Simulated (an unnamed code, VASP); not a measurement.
Rh in VASP and in the unnamed code

```xyz
1
Lattice="0.0000 1.8985 1.8985 1.8985 0.0000 1.8985 1.8985 1.8985 0.0000" Properties=species:S:1:pos:R:3 pbc="T T T"
Rh    0.0000    0.0000    0.0000
```

Alike in both runs: task single point; functional revPBE; k mesh 23 × 23 × 23; occupations fermi-dirac, width 0.1 eV; no spin polarisation.

```csv
,VASP,unnamed code
version,VASP 6.6.1,unnamed code
potentials or method,"VASP PAW PBE potentials, release 64 (Rh_pv)","plane waves (420 eV) with PAW, scalar-relativistic"
plane-wave cutoff (eV),500,420
valence electrons in the cell,15,17
```

|  | VASP | unnamed code | unnamed code less VASP |
| --- | --- | --- | --- |
| pressure (GPa) | 11.2 | 10.9 | -0.32 |

VASP's potentials were made for PBE, not for revPBE. VASP's potentials hold 15 valence electrons a cell and the unnamed code's 17, so a difference there can come from the potentials and not from the codes.
